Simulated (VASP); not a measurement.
ZrAs:

```
Zr As
1.0
     2.94855    0.00000    0.00000
    -1.47428    2.55352    0.00000
     0.00000    0.00000    5.81008
Zr As
1 1
Direct
  0.00000 0.00000 0.38863
  0.00000 0.00000 0.98608
```

Base run:

```yaml
Program: VASP 6.6.1
Functional: PBEsol
Potentials_or_basis: VASP PAW PBE potentials, release 64 (Zr_sv, As)
Cutoff: 500 eV
k_mesh: 7 × 7 × 4
Occupations: fermi-dirac, width 0.05 eV
Spin: non-collinear spin, zero start, spin-orbit coupling
Starting_moments: "[[0.0, 0.0, 0.0], [0.0, 0.0, 0.0]] μB"
```

Its results: pressure 11.4 GPa; net moment 0.00 μB per cell; largest force 4.461 eV/Å.

Question: The run is repeated on the same cell with these changes: functional from PBEsol to PBE. What comes out?

Answer: Pressure 15.3 GPa; net moment 0.00 μB per cell; largest force 4.660 eV/Å.

PBE binds less tightly than PBEsol, so the same cell stands under more pressure.

Caveats: the stress differs along the axes, from 7 to 21 GPa (at least some runs); the PAW data sets were made with another functional, which shifts forces and pressure a little (at least some runs); the stress differs along the axes, from 11 to 24 GPa (at least some runs); forces of over 1 eV/Å act on the atoms, so gaps and moduli don't describe the material at rest (at least some runs).

Wall-clock times with 2 atoms in the input: PBEsol single point with spin-orbit coupling, 1.9 min; PBE single point with spin-orbit coupling, 2.4 min. They ran on one MPI rank of Intel Xeon 8481C. Launch command: `mpirun -np 1 vasp_ncl > vasp.out`. Each time covers all that its run computed. The hosts were shared, so the times are rough.
